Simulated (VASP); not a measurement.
# BSbH2 in VASP: density of states with PBE+D3(BJ)

Aim: the density of states of BSbH2 with PBE+D3(BJ).

All numbers are computed with VASP 6.6.1; they aren't measurements. Logs are shortened: lines on timing, memory, paths and dates and some standing lists are left out, and cuts for length are marked.

## Step 1: The cell of the first run

The cell holds a slab with vacuum, 4 atoms: a = 3.732 Å, b = 3.732 Å, c = 32.000 Å, α = 90.00°, β = 90.00°, γ = 120.00°.

## Step 2: Density of states, PBE+D3(BJ)

File POSCAR:

```
BSbH2
1.0
    3.7316309718      0.0000000000      0.0000000000
   -1.8658154859      3.2316872191      0.0000000000
    0.0000000000      0.0000000000     32.0000000000
B Sb H
1 1 2
Direct
    0.3333333333      0.6666666667      0.5096137039
    0.6666666667      0.3333333333      0.4897426182
    0.3333333333      0.6666666667      0.5473319649
    0.6666666667      0.3333333333      0.4361242131
```

File INCAR.step1:

```
SYSTEM = BSbH2
PREC = Accurate
ENCUT = 420
EDIFF = 1E-6
ISMEAR = 0
SIGMA = 0.02
LREAL = .False.
LASPH = .True.
NELM = 120
ALGO = Normal
ISIF = 2
LWAVE = .False.
LCHARG = .True.
LDIPOL = .True.
IDIPOL = 3
DIPOL = 0.5 0.5 0.496
GGA = PE
IVDW = 12
NBANDS = 13
GGA_COMPAT = .False.
NEDOS = 2001
LORBIT = 11
NELMDL = -8
```

File KPOINTS.step1:

```
Automatic mesh
0
Gamma
  9 9 1
  0 0 0
```

File INCAR.step2:

```
SYSTEM = BSbH2
PREC = Accurate
ENCUT = 420
EDIFF = 1E-6
ISMEAR = -5
SIGMA = 0.02
LREAL = .False.
LASPH = .True.
NELM = 120
ALGO = Normal
ISIF = 2
LWAVE = .False.
LCHARG = .False.
LDIPOL = .True.
IDIPOL = 3
DIPOL = 0.5 0.5 0.496
GGA = PE
IVDW = 12
LORBIT = 11
NEDOS = 2001
ICHARG = 11
GGA_COMPAT = .False.
NELMDL = -8
```

File KPOINTS.step2:

```
Automatic mesh
0
Gamma
  14 14 1
  0 0 0
```

Potentials or basis: VASP PAW PBE potentials, release 64 (B, Sb, H).

Command:

```
$ cat potpaw_PBE.64/B/POTCAR potpaw_PBE.64/Sb/POTCAR potpaw_PBE.64/H/POTCAR > POTCAR
$ cp INCAR.step1 INCAR
$ cp KPOINTS.step1 KPOINTS
$ mpirun -np 1 vasp_std > vasp.out
$ cp INCAR.step2 INCAR
$ cp KPOINTS.step2 KPOINTS
$ mpirun -np 1 vasp_std > vasp.out
```

OUTCAR:

```text
SYSTEM = BSbH2
   PREC = Accurate
   ENCUT = 420
   EDIFF = 1E-6
   ISMEAR = -5
   LREAL = .False.
   LASPH = .True.
   NELM = 120
   ISIF = 2
   GGA = PE
   IVDW = 12
   LORBIT = 11
   ICHARG = 11
   NELMDL = -8
 IVDW          = 12

 ion  position               nearest neighbor table
   1  0.333  0.667  0.510-   3 1.21   2 2.25   2 2.25   2 2.25
   2  0.667  0.333  0.490-   4 1.72   1 2.25   1 2.25   1 2.25
   3  0.333  0.667  0.547-   1 1.21
   4  0.667  0.333  0.436-   2 1.72

  LATTYP: Found a hexagonal cell.
 ALAT       =     3.7316309718
 C/A-ratio  =     8.5753388376

  Lattice vectors:

 A1 = (   3.7316309718,   0.0000000000,   0.0000000000)
 A2 = (  -1.8658154859,   3.2316872191,   0.0000000000)
 A3 = (   0.0000000000,   0.0000000000,  32.0000000000)

Analysis of symmetry for initial positions (statically):
=====================================================================
 Subroutine PRICEL returns:
 Original cell was already a primitive cell.

 Routine SETGRP: Setting up the symmetry group for a
 hexagonal supercell.

 Subroutine GETGRP returns: Found  6 space group operations
 (whereof  6 operations were pure point group operations)
 out of a pool of 24 trial point group operations.

The static configuration has the point symmetry C_3v.

Analysis of symmetry for dynamics (positions and initial velocities):
=====================================================================
 Subroutine PRICEL returns:
 Original cell was already a primitive cell.

 Routine SETGRP: Setting up the symmetry group for a
 hexagonal supercell.

 Subroutine GETGRP returns: Found  6 space group operations
 (whereof  6 operations were pure point group operations)
 out of a pool of 24 trial point group operations.

The dynamic configuration has the point symmetry C_3v.

 Subroutine INISYM returns: Found  6 space group operations
 (whereof  6 operations are pure point group operations),
 and found     1 'primitive' translations

----------------------------------------------------------------------------------------

                                     Primitive cell

  volume of cell :     385.9029

  direct lattice vectors                    reciprocal lattice vectors
     3.731630972  0.000000000  0.000000000     0.267979339  0.154717943  0.000000000
    -1.865815486  3.231687219  0.000000000     0.000000000  0.309435887  0.000000000
     0.000000000  0.000000000 32.000000000     0.000000000  0.000000000  0.031250000

  length of vectors
     3.731630972  3.731630972 32.000000000     0.309435887  0.309435887  0.031250000

  position of ions in fractional coordinates (direct lattice)
     0.333333333  0.666666667  0.509613704
     0.666666667  0.333333333  0.489742618
     0.333333333  0.666666667  0.547331965
     0.666666667  0.333333333  0.436124213

  ion indices of the primitive-cell ions
   primitive index   ion index
                 1           1
                 2           2
                 3           3
                 4           4

----------------------------------------------------------------------------------------

 KPOINTS: Automatic mesh

Automatic generation of k-mesh.
 Grid dimensions read from file:
 generate k-points for:   14   14    1

 Generating k-lattice:

  Cartesian coordinates                     Fractional coordinates (reciprocal lattice)
     0.019141381  0.011051282  0.000000000     0.071428571 -0.000000000  0.000000000
     0.000000000  0.022102563  0.000000000     0.000000000  0.071428571  0.000000000
     0.000000000  0.000000000  0.031250000     0.000000000  0.000000000  1.000000000

  Length of vectors
     0.022102563  0.022102563  0.031250000

  Shift w.r.t. Gamma in fractional coordinates (k-lattice)
     0.000000000  0.000000000  0.000000000

 TETIRR: Found    105 inequivalent tetrahedra from     1176

 Subroutine IBZKPT returns following result:
 ===========================================

 Found     24 irreducible k-points:

 Following reciprocal coordinates:
            Coordinates               Weight
  0.000000  0.000000  0.000000      1.000000
  0.071429  0.000000  0.000000      6.000000
  0.142857 -0.000000  0.000000      6.000000
  0.214286  0.000000  0.000000      6.000000
  0.285714  0.000000  0.000000      6.000000
  0.357143 -0.000000  0.000000      6.000000
[... 16 lines left out ...]
  0.285714  0.285714  0.000000      6.000000
  0.357143  0.285714  0.000000      6.000000
   k-points           NKPTS =     24   k-points in BZ     NKDIM =     24   number of bands    NBANDS=      9
   number of dos      NEDOS =   2001   number of ions     NIONS =      4
   total plane-waves  NPLWV = 169344
   dimension x,y,z NGX =    28 NGY =   28 NGZ =  216
   dimension x,y,z NGXF=    56 NGYF=   56 NGZF=  432
   ions per type =               1   1   2
   NGX,Y,Z   is equivalent  to a cutoff of  12.47, 12.47, 11.22 a.u.
   NGXF,Y,Z  is equivalent  to a cutoff of  24.95, 24.95, 22.44 a.u.
 SYSTEM =  BSbH2
   PREC   = accura    normal or accurate (medium, high low for compatibility)
   ISTART =      0    job   : 0-new  1-cont  2-samecut
   ICHARG =     11    charge: 1-file 2-atom 10-const
   ISPIN  =      1    spin polarized calculation?
   LNONCOLLINEAR =      F non collinear calculations
   LSORBIT =      F    spin-orbit coupling
   LASPH  =      T    aspherical Exc in radial PAW
   ENCUT  =  420.0 eV  30.87 Ry    5.56 a.u.   6.24  6.24 53.47*2*pi/ulx,y,z
   NELM   =    120;   NELMIN=  2; NELMDL= -8     # of ELM steps
   EDIFF  = 0.1E-05   stopping-criterion for ELM
   LREAL  =      F    real-space projection
   EDIFFG = 0.1E-04   stopping-criterion for IOM
   NSW    =      0    number of steps for IOM
   IBRION =     -1    ionic relax: 0-MD 1-quasi-New 2-CG
   NFREE  =      0    steps in history (QN), initial steepest desc. (CG)
   ISIF   =      2    stress and relaxation
   ISYM   =      2    0-nonsym 1-usesym 2-fastsym
   POTIM  = 0.5000    time-step for ionic-motion
   TEBEG  =    0.0;   TEEND  =   0.0 temperature during run
   PSTRESS=    0.0 pullay stress
   NELECT =      10.0000    total number of electrons
   NUPDOWN=      -1.0000    fix difference up-down
   EMIN   =  10.00;   EMAX   =-10.00  energy-range for DOS
   EFERMI =   0.00;   METHOD = LEGACY
   ISMEAR =    -5;   SIGMA  =   0.02  broadening in eV -4-tet -1-fermi 0-gaus
   EFERMI_NEDOS =   21; number of points for ismear=-14 and -15
   IALGO  =     38    algorithm
   IMIX   =      4    mixing-type and parameters
     AMIX     =   0.40;   BMIX     =  1.00
     AMIX_MAG =   1.60;   BMIX_MAG =  1.00
  volume/ion in A,a.u.               =      96.48       651.05
  Fermi-wavevector in a.u.,A,eV,Ry     =   0.484450  0.915477  3.193174  0.234692
  Thomas-Fermi vector in A             =   1.484152
   LORBIT       =     11    0 simple, 1 ext, 2 COOP (PROOUT), +10 PAW based schemes
   GGA     = PE    functional components
   LHFCALC =     F    Hartree Fock is set to
   AEXX    =    0.0000 exact exchange contribution
   IVDW    =    12    specifies the selected vdW correction
   LEPSILON=     F    determine dielectric tensor
   LRPA    =     F    only Hartree local field effects (RPA)
 non-spin polarized calculation
 Fermi weights with tetrahedron method with Bloechl corrections
  energy-cutoff  :      420.00
  volume of cell :      385.90
 maximum number of plane-waves:      7571
 NGX is ok and might be reduce to    28

 number of electron      10.0000000 magnetization

 dipolmoment           0.000000      0.000000      0.022442 electrons x Angstroem

 Free energy of the ion-electron system (eV)
  ---------------------------------------------------
  ext. energy  EPLUGINS =         0.00000000
  ---------------------------------------------------
  free energy    TOTEN  =       -16.89190850 eV

  energy without entropy =      -16.89190850  energy(sigma->0) =      -16.89190850

 E-fermi :  -3.6139     XC(G=0):  -1.5914

 val. band max:       -3.6219120284   @ k =   0.0000   0.0000   0.0000
 cond. band min:      -0.9294431587   @ k =   0.0000   0.0000   0.0000
 fundamental gap:      2.6924688696
 Fermi energy:        -3.6139391096

 k-point     1 :       0.0000    0.0000    0.0000
  band No.  band energies     occupation
      1     -15.3865      2.00000
      2     -10.0052      2.00000
      3      -6.1494      2.00000
      4      -3.6219      2.00000
      5      -3.6219      2.00000
      6      -0.9294      0.00000
      7       0.0913      0.00000
      8       0.7835      0.00000
      9       1.1091      0.00000

 k-point     2 :       0.0714    0.0000    0.0000
  band No.  band energies     occupation
      1     -15.3243      2.00000
      2      -9.9769      2.00000
      3      -6.1554      2.00000
      4      -4.1541      2.00000
      5      -3.7670      2.00000
      6      -0.5393      0.00000
      7       0.1273      0.00000
      8       0.7389      0.00000
      9       1.1000      0.00000

 k-point     3 :       0.1429   -0.0000    0.0000
  band No.  band energies     occupation
      1     -15.1390      2.00000
      2      -9.9037      2.00000
      3      -6.1918      2.00000
      4      -5.1824      2.00000
      5      -4.1206      2.00000
      6      -0.2752      0.00000
      7       0.2728      0.00000
      8       0.8888      0.00000
      9       1.3505      0.00000

 k-point     4 :       0.2143    0.0000    0.0000
  band No.  band energies     occupation
      1     -14.8361      2.00000
      2      -9.8317      2.00000
      3      -6.4889      2.00000
      4      -6.0105      2.00000
      5      -4.5412      2.00000
      6      -0.5095      0.00000
      7       0.4749      0.00000
      8       1.2298      0.00000
      9       1.7228      0.00000

 k-point     5 :       0.2857    0.0000    0.0000
  band No.  band energies     occupation
      1     -14.4278      2.00000
      2      -9.8743      2.00000
      3      -7.2589      2.00000
      4      -6.2020      2.00000
      5      -4.9304      2.00000
      6      -0.7418      0.00000
      7       0.5563      0.00000
      8       1.5892      0.00000
      9       2.0506      0.00000

 k-point     6 :       0.3571   -0.0000    0.0000
  band No.  band energies     occupation
      1     -13.9445      2.00000
      2     -10.1914      2.00000
      3      -7.7081      2.00000
      4      -6.3446      2.00000
      5      -5.2347      2.00000
      6      -0.8634      0.00000
      7       0.4539      0.00000
      8       1.6652      0.00000
      9       2.2776      0.00000
[... 169 lines left out ...]
 k-point    21 :       0.2857    0.2143    0.0000
  band No.  band energies     occupation
      1     -13.3604      2.00000
      2     -10.5422      2.00000
      3      -7.4805      2.00000
      4      -7.0412      2.00000
      5      -6.3172      2.00000
      6       0.4893      0.00000
      7       0.9037      0.00000
      8       2.0124      0.00000
      9       2.4127      0.00000

 k-point    22 :       0.3571    0.2143    0.0000
  band No.  band energies     occupation
      1     -12.9955      2.00000
      2     -10.8995      2.00000
      3      -7.5888      2.00000
      4      -7.0246      2.00000
      5      -6.5215      2.00000
      6       0.4455      0.00000
      7       0.9621      0.00000
      8       1.9831      0.00000
      9       2.2954      0.00000

 k-point    23 :       0.2857    0.2857    0.0000
  band No.  band energies     occupation
      1     -12.9661      2.00000
      2     -10.8599      2.00000
      3      -7.5045      2.00000
      4      -7.2720      2.00000
      5      -6.5556      2.00000
      6       0.6464      0.00000
      7       0.8129      0.00000
      8       2.2271      0.00000
      9       2.7688      0.00000

 k-point    24 :       0.3571    0.2857    0.0000
  band No.  band energies     occupation
      1     -12.7827      2.00000
      2     -11.0157      2.00000
      3      -7.6538      2.00000
      4      -7.1716      2.00000
      5      -6.6760      2.00000
      6       0.6287      0.00000
      7       0.8499      0.00000
      8       2.1657      0.00000
      9       2.9161      0.00000

------------------------ aborting loop because EDIFF is reached ----------------------------------------

 vacuum level on the upper side and lower side of the slab       (xc-potential included)         0.158        -0.172

 Edisp (eV)   -0.38685

 E8    (eV) :    -0.1613

  FORCE on cell =-STRESS in cart. coord.  units (eV):
  Direction    XX          YY          ZZ          XY          YZ          ZX
  --------------------------------------------------------------------------------------
  -------------------------------------------------------------------------------------
  Total       0.04156     0.04156     0.11499     0.00000     0.00000     0.00000
  in kB       0.17255     0.17255     0.47743     0.00000     0.00000     0.00000
  external pressure =        0.27 kB  Pullay stress =        0.00 kB

 VOLUME and BASIS-vectors are now :
 -----------------------------------------------------------------------------
  energy-cutoff  :      420.00
  volume of cell :      385.90
      direct lattice vectors                 reciprocal lattice vectors
     3.731630972  0.000000000  0.000000000     0.267979339  0.154717943  0.000000000
    -1.865815486  3.231687219  0.000000000     0.000000000  0.309435887  0.000000000
     0.000000000  0.000000000 32.000000000     0.000000000  0.000000000  0.031250000

 POSITION                                       TOTAL-FORCE (eV/Angst)
 -----------------------------------------------------------------------------------
     -0.00000      2.15446     16.30764        -0.000000      0.000000      0.011188
      1.86582      1.07723     15.67176         0.000000     -0.000000      0.079418
     -0.00000      2.15446     17.51462         0.000000     -0.000000      0.012460
      1.86582      1.07723     13.95597         0.000000     -0.000000     -0.103066
 -----------------------------------------------------------------------------------
    total drift:                                0.000023     -0.000014     -0.000013

  FREE ENERGIE OF THE ION-ELECTRON SYSTEM (eV)
  ---------------------------------------------------
  free  energy   TOTEN  =       -17.2787577741 eV

  energy  without entropy=      -17.2787577741  energy(sigma->0) =      -17.27875777

 vacuum level on the upper side and lower side of the slab         1.324         0.988

 total charge

# of ion       s       p       d       tot
------------------------------------------
    1        0.668   1.203   0.000   1.870
    2        1.082   1.391   0.070   2.544
    3        0.599   0.022   0.000   0.621
    4        0.526   0.010   0.000   0.536
--------------------------------------------------
tot          2.875   2.626   0.070   5.571
```

It took 93 s on 1 thread of Intel Xeon 6975P-C (Granite Rapids), shared host; peak memory 0.44 GiB.

Results:

```
Valence electrons inside the program's atomic spheres : B 1.87; Sb 2.54; H 0.62, 0.54
Dispersion energy per atom                            : -0.097 eV
```

Levels at points of the mesh, in eV from the valence-band top:
```csv
k point,band 3,band 4,band 5,band 6,band 7,band 8
"(0.00, 0.00, 0.00)",-2.53,0.00,0.00,2.69,3.71,4.41
"(0.50, 0.00, 0.00)",-4.15,-2.93,-1.87,2.74,3.81,5.06
```

Caveat: spin-orbit coupling is left out, which moves the levels of the heavy elements.
